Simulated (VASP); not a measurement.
A run of VASP 6.6.1:

The input INCAR:

```
SYSTEM = Ti
  ALGO = Normal
  DIPOL = 0.5 0.5 0.500
  EDIFF = 1E-7
  EDIFFG = -0.01
  ENCUT = 450
  GGA = PE
  GGA_COMPAT = .False.
  IBRION = 2
  IDIPOL = 3
  ISIF = 2
  ISMEAR = -1
  LASPH = .True.
  LCHARG = .False.
  LDIPOL = .True.
  LREAL = .False.
  LWAVE = .False.
  NELM = 120
  NELMDL = -8
  NELMIN = 4
  NSW = 32
  PREC = Accurate
  SIGMA = 0.05
```

The input KPOINTS:

```
k-points
0
Gamma
  14 14 1
  0 0 0
```

POSCAR

```
Ti
1.0
    2.9079438475      0.0000000000      0.0000000000
   -1.4539719237      2.5183532447      0.0000000000
    0.0000000000      0.0000000000     18.3743000000
Ti
2
Direct
    0.8333333333      0.1666666667      0.4437080463
    0.1666666667      0.8333333333      0.5562919537
```

Potentials or basis: VASP PAW PBE potentials, release 64 (Ti_sv).

The run is started by

```bash
$ cat potpaw_PBE.64/Ti_sv/POTCAR > POTCAR
$ mpirun -np 1 vasp_std > vasp.out
```

Hardware: 1 thread of Oxide Virtual Turin-like Processor, with other jobs on the host.

Task: Estimate the wall time of this run.

Result: Run time: 52 s on 1 thread of Oxide Virtual Turin-like Processor (shared host), peak memory 0.19 GiB. Counts: scf iterations 31, k points 24, ion steps 2.
